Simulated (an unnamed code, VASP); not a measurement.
Sn: VASP beside the unnamed code

Contents of INCAR:

```
SYSTEM = Sn
PREC = Accurate
ENCUT = 520
EDIFF = 1E-6
ISMEAR = 0
SIGMA = 0.15
LREAL = .FALSE.
LASPH = .TRUE.
NELM = 60
ALGO = Fast
ISIF = 2
LWAVE = .FALSE.
LCHARG = .TRUE.
GGA = PS
IVDW = 12
LELF = .TRUE.
LVHAR = .TRUE.
NBANDS = 13
```

The input KPOINTS:

```
regular mesh
0
G
  20 20 20
  0 0 0
```

The input POSCAR:

```
Sn
1.0
   -1.6551308167      1.6551308167      2.4826962251
    1.6551308167     -1.6551308167      2.4826962251
    1.6551308167      1.6551308167     -2.4826962251
Sn
1
Direct
    0.0000000000      0.0000000000      0.0000000000
```

Input for the unnamed code:

```yaml
crystal:
  lattice:
    - [-1.6551308167, 1.6551308167, 2.4826962251]
    - [1.6551308167, -1.6551308167, 2.4826962251]
    - [1.6551308167, 1.6551308167, -2.4826962251]
  atoms:
    - { symbol: Sn, position: [0.0, 0.0, 0.0] }
basis:
  ecutwfc: 420
kpoints:
  mp_grid: { grid: [20, 20, 20] }
hamiltonian:
  xc: pbesol
  dispersion: d3bj
scf:
  occupations: { method: gaussian, width: 0.15 }
output:
  forces: true
  stress: true
  eigenvalues: true
```

Alike in both runs: task single point; functional PBEsol; dispersion D3(BJ); k mesh 20 × 20 × 20; occupations gaussian, width 0.15 eV; no spin polarisation.

```csv
,VASP,unnamed code
version,VASP 6.6.1,unnamed code
potentials or method,"VASP PAW PBE potentials, release 64 (Sn_d)","scalar-relativistic, plane waves, PAW"
plane-wave cutoff (eV),520,420
valence electrons in the cell,14,14
```

|  | VASP | unnamed code | unnamed code less VASP |
| --- | --- | --- | --- |
| gap on the k mesh at the Fermi level (eV) | none | none | - |
| pressure (GPa) | -3.8 | -3.8 | +0.02 |
| traceless stress, the component that is largest in VASP (GPa) | -0.07 | -0.07 | +0.002 |

VASP's potentials were made for PBE, not for PBEsol. A gap of «none» marks a metal or a gap that the smearing closes.

How long it took:

- unnamed code: 21 s of wall time on 1 thread of an Intel Xeon at 2.5 GHz (Skylake/Cascade Lake), started by `dft run input.yaml --threads 1 --pin off --max-ram 2560MiB --backend cpu --events-out ev --progress --plain --runs-dir out`.

Each time is that of a single run on a shared host, so it is rough. A time includes anything else that the run computed. The unnamed code was a development build.
